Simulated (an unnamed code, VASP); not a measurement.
WS2: VASP beside the unnamed code

INCAR

```
PREC     = Accurate       # precision mode
ENCUT    = 520            # plane-wave cutoff, eV
EDIFF    = 1E-6           # SCF threshold, eV
ISMEAR   = 0              # smearing method
SIGMA    = 0.05           # smearing width, eV
LREAL    = False          # projectors in reciprocal space
LASPH    = True           # aspherical terms in the spheres
NELM     = 80             # most SCF steps
ALGO     = Normal         # electronic algorithm
ISIF     = 2              # what is computed and relaxed
LWAVE    = False          # write WAVECAR
LCHARG   = False          # write CHGCAR
GGA      = PS             # functional
NBANDS   = 35             # bands
```

File KPOINTS:

```
regular mesh
0
Gamma
  12 12 2
```

POSCAR

```
WS2
1.0
    3.2280036364      0.0000000000      0.0000000000
   -1.6140018182      2.7955331526      0.0000000000
    0.0000000000      0.0000000000     13.0266084735
W S
2 4
Direct
    0.3333333333      0.6666666667      0.2500000000
    0.6666666667      0.3333333333      0.7500000000
    0.3333333333      0.6666666667      0.6068585060
    0.6666666667      0.3333333333      0.1068585060
    0.3333333333      0.6666666667      0.8931414940
    0.6666666667      0.3333333333      0.3931414940
```

Input for the unnamed code:

```yaml
crystal:
  lattice:
    - [3.2280036364, 0.0, 0.0]
    - [-1.6140018182, 2.7955331526, 0.0]
    - [0.0, 0.0, 13.0266084735]
  atoms:
    - { symbol: W, position: [0.3333333333, 0.6666666667, 0.25] }
    - { symbol: W, position: [0.6666666667, 0.3333333333, 0.75] }
    - { symbol: S, position: [0.3333333333, 0.6666666667, 0.606858506] }
    - { symbol: S, position: [0.6666666667, 0.3333333333, 0.106858506] }
    - { symbol: S, position: [0.3333333333, 0.6666666667, 0.893141494] }
    - { symbol: S, position: [0.6666666667, 0.3333333333, 0.393141494] }
basis:
  ecutwfc: 420
kpoints:
  mp_grid: { grid: [12, 12, 2] }
hamiltonian:
  xc: pbesol
  pseudopotentials: { kind: paw, paw: { folder: soft_1 } }
scf:
  occupations: { method: gaussian, width: 0.05 }
output:
  forces: true
  stress: true
  eigenvalues: true
```

Alike in both runs: task single point; functional PBEsol; k mesh 12 × 12 × 2; occupations gaussian, width 0.05 eV; no spin polarisation.

|  | VASP | unnamed code |
| --- | --- | --- |
| version | VASP 6.6.1 | unnamed code |
| potentials or method | VASP PAW PBE potentials, release 64 (W_sv, S) | scalar-relativistic, plane waves, PAW |
| plane-wave cutoff (eV) | 520 | 420 |
| valence electrons in the cell | 52 | 52 |

```tsv
	VASP	unnamed code	unnamed code less VASP
gap on the k mesh at the Fermi level (eV)	0.50	0.50	-0.003
least direct gap on the mesh (eV)	1.19	1.19	-0.004
pressure (GPa)	-25.6	-25.7	-0.03
traceless stress, the component that is largest in VASP (GPa)	-16.10	-16.12	-0.015
rms of the force components (eV/Å)	1.965	1.967	+0.0025
```

VASP's potentials were made for PBE, not for PBEsol, and the unnamed code warns of the same on its side. Atom by atom the forces differ by 0.002 eV/Å (rms over components). With one functional, cell and mesh, what is left measures potentials, basis and numerics.

Neither program's run includes spin-orbit coupling.

Time and hardware:

|  | VASP | unnamed code |
| --- | --- | --- |
| wall time | not given | 9.7 s |
| run on | 1 core | 2 threads |
| processor | Intel Xeon Platinum 8259CL (Skylake/Cascade Lake) | Arm Neoverse N1 |
| launch command | `mpirun -np 1 vasp_std > vasp.out` | `dft run input.yaml --threads 2 --pin off --max-ram 4096MiB --backend cpu --events-out ev --progress --plain --runs-dir out` |

Each run was timed once on a shared host, so it is rough. A run may also have computed things that aren't shown. The unnamed code was a development build. These times show the scale of the cost.
